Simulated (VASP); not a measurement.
Input of a VASP 6.6.1 run:

The input INCAR:

```
SYSTEM = Rb
  ALGO = Normal
  EDIFF = 1E-6
  ENCUT = 500
  GGA = PE
  GGA_COMPAT = .False.
  ISIF = 2
  ISMEAR = 1
  LASPH = .True.
  LCHARG = .True.
  LELF = .True.
  LREAL = .False.
  LVHAR = .True.
  LWAVE = .False.
  NBANDS = 16
  NELM = 120
  PREC = Accurate
  SIGMA = 0.05
```

File KPOINTS:

```
k-points
0
Gamma
  4 4 4
  0 0 0
```

The input POSCAR:

```
Rb
1.0
    5.6755843055      0.0000000000      0.0000000000
    0.0000000000      5.6755843055      0.0000000000
    0.0000000000      0.0000000000      5.6755843055
Rb
2
Direct
    0.0000000000      0.0000000000      0.0000000000
    0.5000000000      0.5000000000      0.5000000000
```

Potentials or basis: VASP PAW PBE potentials, release 64 (Rb_sv).

Run with:

```console
$ cat potpaw_PBE.64/Rb_sv/POTCAR > POTCAR
$ mpirun -np 1 vasp_std > vasp.out
```

Problem. What does it give for the band gap on the k mesh?

Solution. Zero (bands 9 and 10 overlap by 1.90 eV).

Problem. Predict the pressure.

Solution. 0.0 GPa.

The PBE single point behind this (2 atoms in its input) needed 25 s (wall time) on one MPI rank of Intel Xeon 8481C. The host was shared, so the time is rough.
